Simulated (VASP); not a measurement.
# Bi4Au7 (a cell with a defect) in VASP: further runs, part 2 of 2

VASP 6.6.1. Earlier steps stand in the parts before.

### 3 Single point, PBE

Contents of INCAR:

```
SYSTEM = Bi4Au7
PREC = Accurate
ENCUT = 400
EDIFF = 1E-6
ISMEAR = 0
SIGMA = 0.1
LREAL = .FALSE.
LASPH = .TRUE.
NELM = 120
ALGO = Normal
ISIF = 2
LWAVE = .FALSE.
LCHARG = .TRUE.
GGA = PE
LELF = .TRUE.
LVHAR = .TRUE.
NBANDS = 80
GGA_COMPAT = .FALSE.
```

Contents of KPOINTS:

```
Automatic mesh
0
G
  3 3 2
  0 0 0
```

Contents of POSCAR:

```
Bi4Au7
1.0
   -4.0704100000      0.0808700000      4.0332270000
    4.0946320000      0.0464820000      4.0574500000
   -0.0343880000      8.1141570000      0.1273530000
Bi Au
4 7
Direct
    0.9766550851      0.9958761781     -0.0091356888
    0.5022360627      0.5096203872      0.5023337600
    0.0096624306      0.4743930975      0.2739939416
    0.4895607536      0.9709921320      0.7512058943
    0.0007911660      0.2754554703      0.6117661141
    0.5056745130      0.7573715603      0.1422947519
    0.2330970827      0.4835792420      0.8491433810
    0.7521106369      0.9621145130      0.3862456452
    0.2217089303      1.0011872619      0.3614386821
    0.0096381043      0.7586960981      0.6226382919
    0.4917765298      0.2445794402      0.1149150171
```

Potentials or basis: VASP PAW PBE potentials, release 64 (Bi_d, Au).

Started as:

```
$ cat potpaw_PBE.64/Bi_d/POTCAR potpaw_PBE.64/Au/POTCAR > POTCAR
$ mpirun -np 1 vasp_std > vasp.out
```

OUTCAR:

```text
SYSTEM = Bi4Au7
   PREC = Accurate
   ENCUT = 400
   EDIFF = 1E-6
   ISMEAR = 0
   LREAL = .FALSE.
   LASPH = .TRUE.
   NELM = 120
   ISIF = 2
   GGA = PE

 ion  position               nearest neighbor table
   1  0.977  0.996  0.991-   6 3.22  11 3.28  10 3.31   7 3.33   9 3.36   8 3.43   5 3.45   4 3.45
                            11 3.45   4 3.48   7 3.51   6 3.58   3 3.63   3 3.76
   2  0.502  0.510  0.502-   8 3.09   7 3.17   6 3.23   5 3.26  10 3.31   5 3.31   4 3.37  10 3.41
                             3 3.41   3 3.43   9 3.46  11 3.52   9 3.55   8 3.61   4 3.68
   3  0.010  0.474  0.274-   5 2.95   9 3.08  10 3.29  11 3.31   8 3.32   9 3.35   8 3.39   6 3.40
                             2 3.41   2 3.43   6 3.51  11 3.53   1 3.63   7 3.64   1 3.76
   4  0.490  0.971  0.751-  10 3.21   7 3.24   8 3.29   2 3.37  11 3.37  10 3.38   6 3.39   7 3.41
                             1 3.45   1 3.48   5 3.52   5 3.55   9 3.56   2 3.68
   5  0.001  0.275  0.612-   7 2.67  10 2.79   9 2.87   3 2.95   8 2.97  10 2.98   2 3.26   2 3.31
                             1 3.45   4 3.52   4 3.55
   6  0.506  0.757  0.142-   8 2.74   9 2.78  11 2.82  11 2.97   1 3.22   2 3.23   7 3.30   4 3.39
                             3 3.40   3 3.51   1 3.58
   7  0.233  0.484  0.849-   5 2.67  10 2.76  11 2.98   2 3.17   4 3.24   6 3.30   1 3.33   4 3.41
                             1 3.51   3 3.64
   8  0.752  0.962  0.386-   9 2.70  10 2.71   6 2.74   5 2.97   9 3.06   2 3.09  11 3.14   4 3.29
                             3 3.32   3 3.39   1 3.43   2 3.61
   9  0.222  0.001  0.361-   8 2.70  10 2.77   6 2.78  11 2.84   5 2.87   8 3.06   3 3.08   3 3.35
                             1 3.36   2 3.46   2 3.55   4 3.56
  10  0.010  0.759  0.623-   8 2.71   7 2.76   9 2.77   5 2.79   5 2.98   4 3.21   3 3.29   1 3.31
                             2 3.31   4 3.38   2 3.41
  11  0.492  0.245  0.115-   6 2.82   9 2.84   6 2.97   7 2.98   8 3.14   1 3.28   3 3.31   4 3.37
                             1 3.45   2 3.52   3 3.53

  LATTYP: Found a triclinic cell.
 ALAT       =    10.0296653173
 B/A-ratio  =     1.0035925307
 C/A-ratio  =     0.5747589417
 COS(alpha) =     0.0078350433
 COS(beta)  =     0.5877841619
 COS(gamma) =     0.6698132696

  Lattice vectors:

 A1 = (   4.0602440000,   8.1606390000,   4.1848030000)
 A2 = (  -4.1047980000,   8.1950270000,   4.1605800000)
 A3 = (   4.0946320000,   0.0464820000,   4.0574500000)

Analysis of symmetry for initial positions (statically):
=====================================================================
 Subroutine PRICEL returns:
 Original cell was already a primitive cell.

 Routine SETGRP: Setting up the symmetry group for a
 triclinic supercell.

 Subroutine GETGRP returns: Found  1 space group operations
 (whereof  1 operations were pure point group operations)
 out of a pool of  2 trial point group operations.

The static configuration has the point symmetry C_1 .

Analysis of symmetry for dynamics (positions and initial velocities):
=====================================================================
 Subroutine PRICEL returns:
 Original cell was already a primitive cell.

 Routine SETGRP: Setting up the symmetry group for a
 triclinic supercell.

 Subroutine GETGRP returns: Found  1 space group operations
 (whereof  1 operations were pure point group operations)
 out of a pool of  2 trial point group operations.

The dynamic configuration has the point symmetry C_1 .

 Subroutine INISYM returns: Found  1 space group operations
 (whereof  1 operations are pure point group operations),
[... 86 lines left out ...]
   ions per type =               4   7
   NGX,Y,Z   is equivalent  to a cutoff of  11.60, 11.54, 11.06 a.u.
   NGXF,Y,Z  is equivalent  to a cutoff of  23.21, 23.07, 22.12 a.u.
 SYSTEM =  Bi4Au7
   PREC   = accura    normal or accurate (medium, high low for compatibility)
   ISTART =      0    job   : 0-new  1-cont  2-samecut
   ICHARG =      2    charge: 1-file 2-atom 10-const
   ISPIN  =      1    spin polarized calculation?
   LNONCOLLINEAR =      F non collinear calculations
   LSORBIT =      F    spin-orbit coupling
   LASPH  =      T    aspherical Exc in radial PAW
   ENCUT  =  400.0 eV  29.40 Ry    5.42 a.u.   9.35  9.40 13.23*2*pi/ulx,y,z
   NELM   =    120;   NELMIN=  2; NELMDL= -5     # of ELM steps
   EDIFF  = 0.1E-05   stopping-criterion for ELM
   LREAL  =      F    real-space projection
   EDIFFG = 0.1E-04   stopping-criterion for IOM
   NSW    =      0    number of steps for IOM
   IBRION =     -1    ionic relax: 0-MD 1-quasi-New 2-CG
   NFREE  =      0    steps in history (QN), initial steepest desc. (CG)
   ISIF   =      2    stress and relaxation
   ISYM   =      2    0-nonsym 1-usesym 2-fastsym
   POTIM  = 0.5000    time-step for ionic-motion
   TEBEG  =    0.0;   TEEND  =   0.0 temperature during run
   PSTRESS=    0.0 pullay stress
   NELECT =     137.0000    total number of electrons
   NUPDOWN=      -1.0000    fix difference up-down
   EMIN   =  10.00;   EMAX   =-10.00  energy-range for DOS
   EFERMI =   0.00;   METHOD = LEGACY
   ISMEAR =     0;   SIGMA  =   0.10  broadening in eV -4-tet -1-fermi 0-gaus
   EFERMI_NEDOS =   21; number of points for ismear=-14 and -15
   IALGO  =     38    algorithm
   IMIX   =      4    mixing-type and parameters
     AMIX     =   0.40;   BMIX     =  1.00
     AMIX_MAG =   1.60;   BMIX_MAG =  1.00
  volume/ion in A,a.u.               =      24.36       164.38
  Fermi-wavevector in a.u.,A,eV,Ry     =   1.309089  2.473819 23.316492  1.713714
  Thomas-Fermi vector in A             =   2.439711
   LORBIT       =      0    0 simple, 1 ext, 2 COOP (PROOUT), +10 PAW based schemes
   GGA     = PE    functional components
   LHFCALC =     F    Hartree Fock is set to
   AEXX    =    0.0000 exact exchange contribution
   IVDW    =     0    specifies the selected vdW correction
   LEPSILON=     F    determine dielectric tensor
   LRPA    =     F    only Hartree local field effects (RPA)
 non-spin polarized calculation
 Gauss-broadening in eV      SIGMA  =   0.10
  energy-cutoff  :      400.00
  volume of cell :      267.94
 maximum number of plane-waves:      4888
 NGX is ok and might be reduce to    40
   NGX = 19   NGY = 19   NGZ = 27

 number of electron     137.0000015 magnetization

 Free energy of the ion-electron system (eV)
  ---------------------------------------------------
  ext. energy  EPLUGINS =         0.00000000
  ---------------------------------------------------
  free energy    TOTEN  =       -37.24975806 eV

  energy without entropy =      -37.22093728  energy(sigma->0) =      -37.23534767

 E-fermi :   7.3796     XC(G=0): -10.9165

 val. band max:        7.3638724867   @ k =  -0.0000   0.3333   0.5000
 cond. band min:       7.4232108590   @ k =  -0.0000   0.3333   0.0000
 fundamental gap:      0.0593383723
 Fermi energy:         7.3796275370

 k-point     1 :       0.0000    0.0000    0.0000
  band No.  band energies     occupation
      1     -15.7484      2.00000
      2     -15.7366      2.00000
      3     -15.7244      2.00000
      4     -15.7181      2.00000
      5     -15.7117      2.00000
      6     -15.6904      2.00000
[... 819 lines left out ...]
     79      11.7086      0.00000
     80      12.4611      0.00000

------------------------ aborting loop because EDIFF is reached ----------------------------------------

  FORCE on cell =-STRESS in cart. coord.  units (eV):
  Direction    XX          YY          ZZ          XY          YZ          ZX
  --------------------------------------------------------------------------------------
  -------------------------------------------------------------------------------------
  Total       -2.9007042      0.7987996     -2.4975986      0.5446178     -0.2298570     -1.6462295
  in kB      -17.3450843      4.7765114    -14.9346697      3.2566026     -1.3744558     -9.8438128
  external PRESSURE =      -9.1677476 kB  Pullay stress =       0.0000000 kB

 VOLUME and BASIS-vectors are now :
 -----------------------------------------------------------------------------
  energy-cutoff  :      400.00
  volume of cell :      267.94
      direct lattice vectors                 reciprocal lattice vectors
    -4.070410000  0.080870000  4.033227000    -0.122851618 -0.002466937  0.124005677
     4.094632000  0.046482000  4.057450000     0.122101717 -0.001417050  0.123255806
    -0.034388000  8.114157000  0.127353000     0.000524944  0.123274096 -0.001941978

 POSITION                                       TOTAL-FORCE (eV/Angst)
 -----------------------------------------------------------------------------------
      0.06829      8.16530      8.10598         0.211365     -0.032320     -0.047717
      0.02513      4.14032      4.15736        -0.096850      0.080914     -0.112484
      1.89371      2.24606      1.99869        -0.099829     -0.844655      0.101120
      1.95731      6.18013      6.00993        -0.069122      0.146942      0.269305
      1.10363      4.97683      1.19875        -0.174931     -0.105524     -0.998705
      1.03796      1.23070      5.13062        -0.484840     -0.864298     -0.730063
      1.00208      6.93141      3.01037        -0.346954      1.308609      0.566070
      0.86482      3.23960      6.98635         1.130904     -0.135239     -0.137793
     -0.91001      2.95075      0.94505        -0.473358     -0.166057      0.723027
      3.04594      5.08823      3.19654         0.135178      0.811391     -0.046394
     -1.00422      0.98358      2.99045         0.268438     -0.199763      0.413634
 -----------------------------------------------------------------------------------
    total drift:                                0.000348     -0.000708     -0.000153

  FREE ENERGIE OF THE ION-ELECTRON SYSTEM (eV)
  ---------------------------------------------------
  free  energy   TOTEN  =       -37.2497580558 eV

  energy  without entropy=      -37.2209372829  energy(sigma->0) =      -37.23534767
```

Run time: 4.2 min. Hardware: 1 thread of Intel Xeon 8259CL, shared host; peak memory 0.33 GiB.

What came out:

| Property | Result |
| --- | --- |
| Free energy | -37.2498 eV |
| Pressure | -0.9 GPa |
| Largest force | 1.467 eV/Å |
| Band gap on the k mesh | zero (an odd number of electrons rules out a gap without spin polarisation) |

Forces on the atoms (eV/Å):
```
Bi   0.211 -0.032 -0.048
Bi  -0.097  0.081 -0.112
Bi  -0.100 -0.845  0.101
Bi  -0.069  0.147  0.269
Au  -0.175 -0.106 -0.999
Au  -0.485 -0.864 -0.730
Au  -0.347  1.309  0.566
Au   1.131 -0.135 -0.138
Au  -0.473 -0.166  0.723
Au   0.135  0.811 -0.046
Au   0.268 -0.200  0.414
```

Stress tensor (GPa, compression positive):
```
-1.73  0.33 -0.98
 0.33  0.48 -0.14
-0.98 -0.14 -1.49
```

Levels at points of the mesh, in eV from the Fermi level:
| k point | band 65 | band 66 | band 67 | band 68 | band 69 | band 70 | band 71 | band 72 | band 73 | band 74 |
| --- | --- | --- | --- | --- | --- | --- | --- | --- | --- | --- |
| (0.00, 0.00, 0.00) | -1.42 | -1.21 | -1.11 | -0.30 | -0.18 | 0.31 | 0.96 | 1.28 | 1.71 | 2.32 |
| (0.00, 0.00, 0.50) | -1.50 | -1.37 | -1.20 | -0.35 | -0.24 | 1.00 | 1.24 | 1.46 | 1.61 | 1.65 |

Caveat: the k points lie up to 0.39 Å⁻¹ apart, too coarse for converged energies and pressures of a metal; spin-orbit coupling is left out, which moves the levels of the heavy elements.

### 4 Single point, PBE

Contents of INCAR:

```
SYSTEM = Bi4Au7
PREC = Accurate ; ENCUT = 400
EDIFF = 1E-6 ; ISMEAR = 0
SIGMA = 0.1 ; LREAL = .FALSE.
LASPH = .TRUE. ; NELM = 120
ALGO = Normal ; ISIF = 2
LWAVE = .FALSE. ; LCHARG = .TRUE.
GGA = PE ; LELF = .TRUE.
LVHAR = .TRUE. ; NBANDS = 80
GGA_COMPAT = .FALSE.
```

Contents of KPOINTS:

```
regular mesh
0
G
  3 3 2
  0 0 0
```

Contents of POSCAR:

```
Bi4Au7
1.0
   -4.0704100000      0.0808700000      4.0332270000
    4.0946320000      0.0464820000      4.0574500000
   -0.0343880000      8.1141570000      0.1273530000
Bi Au
4 7
Direct
    0.9777713329      0.9940602342     -0.0143179723
    0.5066023909      0.5133503995      0.5093792875
    0.0116668122      0.4710841886      0.2727894678
    0.4931213970      0.9706482131      0.7554661072
   -0.0048484634      0.2793387961      0.6070666206
    0.5040256066      0.7579807012      0.1431652099
    0.2389969428      0.4860907796      0.8601057196
    0.7298517572      0.9649491393      0.3798049659
    0.2297821320      1.0072577371      0.3584179065
    0.0114202414      0.7556130337      0.6266791535
    0.4966595697      0.2489517588      0.1174758345
```

Started as:

```
$ cat potpaw_PBE.64/Bi_d/POTCAR potpaw_PBE.64/Au/POTCAR > POTCAR
$ mpirun -np 1 vasp_std > vasp.out
```

It took 5.7 min on 1 thread of Intel Xeon 8259CL, shared host; peak memory 0.33 GiB.

Results (log left out):

```yaml
Free_energy: -37.4092 eV
Pressure: -1.5 GPa
Largest_force: 1.804 eV/Å
Band_gap_on_the_k_mesh: zero (an odd number of electrons rules out a gap without spin polarisation)
```

Forces on the atoms (eV/Å):
```
Bi   0.187 -0.055  0.005
Bi  -0.048  0.172 -0.198
Bi  -0.022 -0.863  0.138
Bi  -0.039  0.137  0.291
Au  -0.392  0.230 -0.817
Au  -0.586 -1.325 -1.075
Au  -0.264  0.766  0.239
Au   0.153  0.656  0.945
Au   0.209  0.343 -0.195
Au   0.546  0.243  0.199
Au   0.256 -0.303  0.468
```

Stress tensor (GPa, compression positive):
```
-2.24  0.69 -0.64
 0.69 -0.11  0.01
-0.64  0.01 -2.12
```

Levels at points of the mesh, in eV from the Fermi level:
```csv
k point,band 65,band 66,band 67,band 68,band 69,band 70,band 71,band 72,band 73,band 74
"(0.00, 0.00, 0.00)",-1.37,-1.24,-1.07,-0.28,-0.20,0.35,1.08,1.22,1.75,2.29
"(0.00, 0.00, 0.50)",-1.46,-1.35,-1.19,-0.32,-0.29,1.02,1.25,1.46,1.61,1.70
```

Caveat: the k points lie up to 0.39 Å⁻¹ apart, too coarse for converged energies and pressures of a metal; spin-orbit coupling is left out, which moves the levels of the heavy elements.

### 5 Summary

| cell | gap on the mesh (eV) | pressure (GPa) | largest force (eV/Å) |
| --- | --- | --- | --- |
| as given, atomic positions A | none | 0.8 | 3.38 |
| as given, atomic positions B | none | -0.9 | 1.47 |
| as given, atomic positions C | none | -1.5 | 1.80 |

Alike in all rows: task single point; level PBE; potentials or basis VASP PAW PBE potentials, release 64 (Bi_d, Au); no spin polarisation; k mesh 3 × 3 × 2; cutoff (eV) 400; smearing gaussian 0.1 eV.

Caveats: all runs use coarse meshes; spin-orbit coupling is left out, which moves the levels of the heavy elements.

Absolute energies hang on the potentials; compare differences alone.

The gap in the log of VASP goes by the Fermi energy; the results here count the filled bands.